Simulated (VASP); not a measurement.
# Mn (P6/mmm) in VASP: notebook

The runs below take Mn through single point, relaxation of cell and atoms, with BLYP.

All numbers are computed with VASP 6.6.1; they aren't measurements. Logs are shortened: lines on timing, memory, paths and dates and some standing lists are left out, and cuts for length are marked.

## (1) The cell of the first run

It takes space group P6/mmm (No. 191, hexagonal). Conventional cell: a = 4.099 Å, b = 4.099 Å, c = 2.585 Å, α = 90.00°, β = 90.00°, γ = 120.00°. Within 3.4 Å of Mn (site symmetry 6/mmm) lie 14 Mn at 2.58 to 2.70 Å. Mn (site symmetry -6m2) has 11 Mn at 2.37 to 2.70 Å within 3.1 Å.

This isn't the form of Mn at room conditions, which is a 58-atom cubic cell.

## (2) Single point, BLYP (12.54 Å³/atom)

INCAR reads:

```
AGGAC = 1.0
AGGAX = 1.0
ALDAC = 0.0
ALDAX = 1.0
ALGO = Normal
EDIFF = 1E-6
ENCUT = 520
GGA = B5
ISIF = 2
ISMEAR = -1
LASPH = T
LCHARG = F
LREAL = F
LWAVE = F
NBANDS = 26
NELM = 80
PREC = Accurate
SIGMA = 0.1
```

KPOINTS reads:

```
k-points
0
Gamma
  10 10 14
```

POSCAR reads:

```
Mn
1.0
    4.0991796140      0.0000000000      0.0000000000
   -2.0495898070      3.5499936804      0.0000000000
    0.0000000000      0.0000000000      2.5847197930
Mn
3
Direct
    1.0000000000      0.0000000000      0.0000000000
    0.3333333333      0.6666666667      0.5000000000
    0.6666666667      0.3333333333      0.5000000000
```

Potentials or basis: VASP PAW PBE potentials, release 64 (Mn_pv).

Command:

```
$ cat potpaw_PBE.64/Mn_pv/POTCAR > POTCAR
$ mpirun -np 1 vasp_std > vasp.out
```

OUTCAR:

```text
EDIFF = 1E-6
   ENCUT = 520
   GGA = B5
   ISIF = 2
   ISMEAR = -1
   LASPH = T
   LREAL = F
   NELM = 80
   PREC = Accurate

 ion  position               nearest neighbor table
   1  0.000  0.000  0.000-   2 2.70   3 2.70   2 2.70   3 2.70   3 2.70   3 2.70   2 2.70   2 2.70
                             3 2.70   3 2.70   2 2.70   2 2.70
   2  0.333  0.667  0.500-   3 2.37   3 2.37   3 2.37   1 2.70   1 2.70   1 2.70   1 2.70   1 2.70
                             1 2.70
   3  0.667  0.333  0.500-   2 2.37   2 2.37   2 2.37   1 2.70   1 2.70   1 2.70   1 2.70   1 2.70
                             1 2.70

  LATTYP: Found a hexagonal cell.
 ALAT       =     4.0991796140
 C/A-ratio  =     0.6305456302

  Lattice vectors:

 A1 = (   4.0991796140,   0.0000000000,   0.0000000000)
 A2 = (  -2.0495898070,   3.5499936804,   0.0000000000)
 A3 = (   0.0000000000,   0.0000000000,   2.5847197930)

Analysis of symmetry for initial positions (statically):
=====================================================================
 Subroutine PRICEL returns:
 Original cell was already a primitive cell.

 Routine SETGRP: Setting up the symmetry group for a
 hexagonal supercell.

 Subroutine GETGRP returns: Found 24 space group operations
 (whereof 24 operations were pure point group operations)
 out of a pool of 24 trial point group operations.

The static configuration has the point symmetry D_6h.

Analysis of symmetry for dynamics (positions and initial velocities):
=====================================================================
 Subroutine PRICEL returns:
 Original cell was already a primitive cell.

 Routine SETGRP: Setting up the symmetry group for a
 hexagonal supercell.

 Subroutine GETGRP returns: Found 24 space group operations
 (whereof 24 operations were pure point group operations)
 out of a pool of 24 trial point group operations.

The dynamic configuration has the point symmetry D_6h.

 Subroutine INISYM returns: Found 24 space group operations
 (whereof 24 operations are pure point group operations),
 and found     1 'primitive' translations

----------------------------------------------------------------------------------------

                                     Primitive cell

  volume of cell :      37.6130

  direct lattice vectors                    reciprocal lattice vectors
     4.099179614  0.000000000  0.000000000     0.243951252  0.140845321  0.000000000
    -2.049589807  3.549993680  0.000000000     0.000000000  0.281690642  0.000000000
     0.000000000  0.000000000  2.584719793     0.000000000  0.000000000  0.386889133

  length of vectors
     4.099179614  4.099179614  2.584719793     0.281690642  0.281690642  0.386889133

  position of ions in fractional coordinates (direct lattice)
     0.000000000  0.000000000  0.000000000
     0.333333333  0.666666667  0.500000000
     0.666666667  0.333333333  0.500000000

  ion indices of the primitive-cell ions
   primitive index   ion index
                 1           1
                 2           2
                 3           3

----------------------------------------------------------------------------------------

 KPOINTS: k-points

Automatic generation of k-mesh.
 Grid dimensions read from file:
 generate k-points for:   10   10   14

 Generating k-lattice:

  Cartesian coordinates                     Fractional coordinates (reciprocal lattice)
     0.024395125  0.014084532  0.000000000     0.100000000  0.000000000  0.000000000
     0.000000000  0.028169064  0.000000000     0.000000000  0.100000000  0.000000000
     0.000000000  0.000000000  0.027634938     0.000000000  0.000000000  0.071428571

  Length of vectors
     0.028169064  0.028169064  0.027634938

  Shift w.r.t. Gamma in fractional coordinates (k-lattice)
     0.000000000  0.000000000  0.000000000

 Subroutine IBZKPT returns following result:
 ===========================================

 Found    112 irreducible k-points:

 Following reciprocal coordinates:
            Coordinates               Weight
  0.000000  0.000000  0.000000      1.000000
  0.100000  0.000000  0.000000      6.000000
  0.200000  0.000000  0.000000      6.000000
  0.300000  0.000000  0.000000      6.000000
  0.400000  0.000000  0.000000      6.000000
  0.500000 -0.000000  0.000000      3.000000
[... 16 lines left out ...]
  0.300000  0.100000  0.071429     24.000000
  0.400000  0.100000  0.071429     24.000000
 [... further k-points ...]
   k-points           NKPTS =    112   k-points in BZ     NKDIM =    112   number of bands    NBANDS=     26
   number of dos      NEDOS =    301   number of ions     NIONS =      3
   total plane-waves  NPLWV =  18000
   dimension x,y,z NGX =    30 NGY =   30 NGZ =   20
   dimension x,y,z NGXF=    60 NGYF=   60 NGZF=   40
   ions per type =               3
   NGX,Y,Z   is equivalent  to a cutoff of  12.17, 12.17, 12.86 a.u.
   NGXF,Y,Z  is equivalent  to a cutoff of  24.33, 24.33, 25.73 a.u.
 SYSTEM =  unknown system
   PREC   = accura    normal or accurate (medium, high low for compatibility)
   ISTART =      0    job   : 0-new  1-cont  2-samecut
   ICHARG =      2    charge: 1-file 2-atom 10-const
   ISPIN  =      1    spin polarized calculation?
   LNONCOLLINEAR =      F non collinear calculations
   LSORBIT =      F    spin-orbit coupling
   LASPH  =      T    aspherical Exc in radial PAW
   ENCUT  =  520.0 eV  38.22 Ry    6.18 a.u.   7.62  7.62  4.81*2*pi/ulx,y,z
   NELM   =     80;   NELMIN=  2; NELMDL= -5     # of ELM steps
   EDIFF  = 0.1E-05   stopping-criterion for ELM
   LREAL  =      F    real-space projection
   EDIFFG = 0.1E-04   stopping-criterion for IOM
   NSW    =      0    number of steps for IOM
   IBRION =     -1    ionic relax: 0-MD 1-quasi-New 2-CG
   NFREE  =      0    steps in history (QN), initial steepest desc. (CG)
   ISIF   =      2    stress and relaxation
   ISYM   =      2    0-nonsym 1-usesym 2-fastsym
   POTIM  = 0.5000    time-step for ionic-motion
   TEBEG  =    0.0;   TEEND  =   0.0 temperature during run
   PSTRESS=    0.0 pullay stress
   NELECT =      39.0000    total number of electrons
   NUPDOWN=      -1.0000    fix difference up-down
   EMIN   =  10.00;   EMAX   =-10.00  energy-range for DOS
   EFERMI =   0.00;   METHOD = LEGACY
   ISMEAR =    -1;   SIGMA  =   0.10  broadening in eV -4-tet -1-fermi 0-gaus
   EFERMI_NEDOS =   21; number of points for ismear=-14 and -15
   IALGO  =     38    algorithm
   IMIX   =      4    mixing-type and parameters
     AMIX     =   0.40;   BMIX     =  1.00
     AMIX_MAG =   1.60;   BMIX_MAG =  1.00
  volume/ion in A,a.u.               =      12.54        84.61
  Fermi-wavevector in a.u.,A,eV,Ry     =   1.656979  3.131236 37.355881  2.745580
  Thomas-Fermi vector in A             =   2.744811
   LORBIT       =      0    0 simple, 1 ext, 2 COOP (PROOUT), +10 PAW based schemes
   GGA     = B5    functional components
   LHFCALC =     F    Hartree Fock is set to
   AEXX    =    0.0000 exact exchange contribution
   IVDW    =     0    specifies the selected vdW correction
   LEPSILON=     F    determine dielectric tensor
   LRPA    =     F    only Hartree local field effects (RPA)
 non-spin polarized calculation
  energy-cutoff  :      520.00
  volume of cell :       37.61
 maximum number of plane-waves:      1054
   NGX = 15   NGY = 15   NGZ =  9

 number of electron      39.0000010 magnetization

 Free energy of the ion-electron system (eV)
  ---------------------------------------------------
  ext. energy  EPLUGINS =         0.00000000
  ---------------------------------------------------
  free energy    TOTEN  =       -23.00155457 eV

  energy without entropy =      -22.85544117  energy(sigma->0) =      -22.92849787

 E-fermi :   8.8733     XC(G=0): -12.5246

 val. band max:        8.8585476869   @ k =   0.3000   0.1000   0.0000
 cond. band min:       8.8831087748   @ k =   0.5000  -0.0000   0.2857
 fundamental gap:      0.0245610880
 Fermi energy:         8.8733263393

 k-point     1 :       0.0000    0.0000    0.0000
  band No.  band energies     occupation
      1     -39.0296      2.00000
      2     -39.0295      2.00000
      3     -38.7952      2.00000
      4     -38.7952      2.00000
      5     -38.7644      2.00000
      6     -38.6531      2.00000
[... 18 lines left out ...]
     25      10.4062      0.00000
     26      16.6025      0.00000

 k-point     2 :       0.1000    0.0000    0.0000
  band No.  band energies     occupation
      1     -39.0402      2.00000
      2     -39.0294      2.00000
      3     -38.7817      2.00000
      4     -38.7792      2.00000
      5     -38.7611      2.00000
      6     -38.6550      2.00000
[... 18 lines left out ...]
     25      10.3912      0.00000
     26      14.8937      0.00000

 k-point     3 :       0.2000    0.0000    0.0000
  band No.  band energies     occupation
      1     -39.0644      2.00000
      2     -39.0222      2.00000
      3     -38.7516      2.00000
      4     -38.7493      2.00000
      5     -38.7408      2.00000
      6     -38.6606      2.00000
[... 18 lines left out ...]
     25      10.3455      0.00000
     26      13.2185      0.00000

 k-point     4 :       0.3000    0.0000    0.0000
  band No.  band energies     occupation
      1     -39.0892      2.00000
      2     -38.9984      2.00000
      3     -38.7375      2.00000
      4     -38.7110      2.00000
      5     -38.6982      2.00000
      6     -38.6725      2.00000
[... 18 lines left out ...]
     25      10.2668      0.00000
     26      11.8452      0.00000

 k-point     5 :       0.4000    0.0000    0.0000
  band No.  band energies     occupation
      1     -39.1068      2.00000
      2     -38.9587      2.00000
      3     -38.7454      2.00000
      4     -38.7216      2.00000
      5     -38.6806      2.00000
      6     -38.6771      2.00000
[... 18 lines left out ...]
     25      10.1522      0.00001
     26      10.8438      0.00000

 k-point     6 :       0.5000   -0.0000    0.0000
  band No.  band energies     occupation
      1     -39.1131      2.00000
      2     -38.9310      2.00000
      3     -38.7852      2.00000
      4     -38.7117      2.00000
      5     -38.6886      2.00000
      6     -38.6613      2.00000
[... 427 lines left out ...]
 k-point    21 :       0.1000    0.1000    0.0714
  band No.  band energies     occupation
      1     -39.0532      2.00000
      2     -39.0252      2.00000
      3     -38.7730      2.00000
      4     -38.7546      2.00000
      5     -38.7456      2.00000
      6     -38.6712      2.00000
[... 18 lines left out ...]
     25      10.3344      0.00000
     26      13.9750      0.00000

 k-point    22 :       0.2000    0.1000    0.0714
  band No.  band energies     occupation
      1     -39.0734      2.00000
      2     -39.0119      2.00000
      3     -38.7604      2.00000
      4     -38.7198      2.00000
      5     -38.7097      2.00000
      6     -38.6782      2.00000
[... 18 lines left out ...]
     25      10.2837      0.00000
     26      12.5095      0.00000

 k-point    23 :       0.3000    0.1000    0.0714
  band No.  band energies     occupation
      1     -39.0915      2.00000
      2     -38.9807      2.00000
      3     -38.7478      2.00000
      4     -38.7219      2.00000
      5     -38.6909      2.00000
      6     -38.6837      2.00000
[... 18 lines left out ...]
     25      10.2265      0.00000
     26      11.3254      0.00000

 k-point    24 :       0.4000    0.1000    0.0714
  band No.  band energies     occupation
      1     -39.1019      2.00000
      2     -38.9414      2.00000
      3     -38.7888      2.00000
      4     -38.7268      2.00000
      5     -38.6997      2.00000
      6     -38.6616      2.00000
[... 18 lines left out ...]
     25      10.3478      0.00000
     26      10.5690      0.00000

 [... further k-points ...]

------------------------ aborting loop because EDIFF is reached ----------------------------------------

  FORCE on cell =-STRESS in cart. coord.  units (eV):
  Direction    XX          YY          ZZ          XY          YZ          ZX
  --------------------------------------------------------------------------------------
  -------------------------------------------------------------------------------------
  Total       -5.1368383     -5.1368383     -4.7162725      0.0000000      0.0000000     -0.0000000
  in kB     -218.8106642   -218.8106642   -200.8960864      0.0000000      0.0000000     -0.0000000
  external PRESSURE =    -212.8391383 kB  Pullay stress =       0.0000000 kB

 VOLUME and BASIS-vectors are now :
 -----------------------------------------------------------------------------
  energy-cutoff  :      520.00
  volume of cell :       37.61
      direct lattice vectors                 reciprocal lattice vectors
     4.099179614  0.000000000  0.000000000     0.243951252  0.140845321  0.000000000
    -2.049589807  3.549993680  0.000000000     0.000000000  0.281690642  0.000000000
     0.000000000  0.000000000  2.584719793     0.000000000  0.000000000  0.386889133

 POSITION                                       TOTAL-FORCE (eV/Angst)
 -----------------------------------------------------------------------------------
      0.00000      0.00000      0.00000         0.000000      0.000000      0.000000
     -0.00000      2.36666      1.29236         0.000000      0.000000      0.000000
      2.04959      1.18333      1.29236        -0.000000      0.000000      0.000000
 -----------------------------------------------------------------------------------
    total drift:                               -0.000000      0.000000      0.000000

  FREE ENERGIE OF THE ION-ELECTRON SYSTEM (eV)
  ---------------------------------------------------
  free  energy   TOTEN  =       -23.0015545694 eV

  energy  without entropy=      -22.8554411680  energy(sigma->0) =      -22.92849787
```

Wall time 58 s (1 thread of Intel Xeon 6975P-C (Granite Rapids), shared host); peak memory 0.19 GiB.

What came out:

| Item | Value |
| --- | --- |
| Free energy | -23.0016 eV |
| Pressure | -21.3 GPa |
| Band gap on the k mesh | zero (an odd number of electrons rules out a gap without spin polarisation) |

Stress tensor (GPa, compression positive):
```
-21.88   0.00   0.00
  0.00 -21.88   0.00
  0.00   0.00 -20.09
```

Levels at points of the mesh, in eV from the Fermi level:
```
           k point  band 17  band 18  band 19  band 20  band 21  band 22
(0.00, 0.00, 0.00)    -0.92    -0.45    -0.45    -0.09    -0.09    -0.02
(0.50, 0.00, 0.00)    -0.92    -0.79     0.03     0.09     0.93     1.09
(0.00, 0.00, 0.50)    -0.63    -0.46    -0.46     1.09     1.09     1.41
(0.50, 0.00, 0.50)    -0.63    -0.50    -0.06     0.30     0.95     1.22
```

Caveat: the cell stands under tension; the PAW data sets were made with another functional, which shifts forces and pressure a little; the run has no spin polarisation.

## (3) Relaxation of cell and atoms, BLYP

This run uses another cell than the first one, of 11.75 Å³/atom.

INCAR reads:

```
PREC = Accurate ; ENCUT = 600
EDIFF = 1E-7 ; ISMEAR = -1
SIGMA = 0.1 ; LREAL = F
LASPH = T ; NELM = 100
ALGO = Normal ; ISIF = 3
LWAVE = F ; LCHARG = F
GGA = B5 ; ALDAX = 1.0
AGGAX = 1.0 ; AGGAC = 1.0
ALDAC = 0.0 ; IBRION = 2
NSW = 80 ; EDIFFG = -0.01
```

KPOINTS reads:

```
regular mesh
0
Gamma
  9 9 13
```

POSCAR reads:

```
Mn
1.0
    4.0493320461      0.0000000000      0.0000000000
   -2.0246660230      3.5068244202      0.0000000000
    0.0000000000      0.0000000000      2.4822405442
Mn
3
Direct
    0.0000000000      0.0000000000      0.0000000000
    0.3333333333      0.6666666667      0.5000000000
    0.6666666667      0.3333333333      0.5000000000
```

Potentials or basis: VASP PAW PBE potentials, release 64 (Mn_pv).

Command:

```
$ cat potpaw_PBE.64/Mn_pv/POTCAR > POTCAR
$ mpirun -np 1 vasp_std > vasp.out
```

Wall time 4 min (1 thread of Intel Xeon 6975P-C (Granite Rapids), shared host); peak memory 0.2 GiB.

Results (log left out):

```yaml
Free_energy: -23.2986 eV
Relaxed_volume: 11.19 Å³/atom
Relaxed_cell: a = 3.948 Å, b = 3.948 Å, c = 2.488 Å, α = 90.00°, β = 90.00°, γ = 120.00°
Space_group_after_relaxing_to_0.1_Å: P6/mmm (No. 191)
Energy_gained_by_relaxing: 24.8 meV/atom
Ionic_steps: 9
Pressure_after_relaxing: 0.0 GPa
```

The path:
```
step  energy change (eV)  largest force (eV/Å)  pressure (GPa)  volume (Å³)
   1              0.0000                0.0000          -10.79        35.25
   2              0.0535                0.0000           19.60        31.36
   3             -0.0689                0.0000            0.41        33.50
   4             -0.0690                0.0000            0.67        33.47
   5             -0.0742                0.0000            0.24        33.54
   6             -0.0743                0.0000            0.17        33.56
   7             -0.0743                0.0000            0.19        33.56
   8             -0.0743                0.0000           -0.25        33.61
   9             -0.0744                0.0000           -0.02        33.58
```

Final structure:
```cif
data_structure
_symmetry_space_group_name_H-M 'P 1'
_symmetry_Int_Tables_number 1
_cell_length_a 3.9475
_cell_length_b 3.9475
_cell_length_c 2.4884
_cell_angle_alpha 90.000
_cell_angle_beta 90.000
_cell_angle_gamma 120.000
_cell_volume 33.58
loop_
_atom_site_label
_atom_site_type_symbol
_atom_site_fract_x
_atom_site_fract_y
_atom_site_fract_z
_atom_site_occupancy
Mn1 Mn 0.00000 0.00000 0.00000 1
Mn2 Mn 0.33333 0.66667 0.50000 1
Mn3 Mn 0.66667 0.33333 0.50000 1
```

Levels at points of the mesh, in eV from the Fermi level:
```tsv
k point	band 16	band 17	band 18	band 19	band 20	band 21	band 22	band 23
(0.00, 0.00, 0.00)	-1.63	-1.07	-0.53	-0.53	-0.12	-0.12	-0.03	-0.03
```

Caveat: the highest band is partly filled, so the run has too few bands; the PAW data sets were made with another functional, which shifts forces and pressure a little; the run has no spin polarisation. Spin polarisation is off, so any magnetic state and its effect on volume and gap are missing.
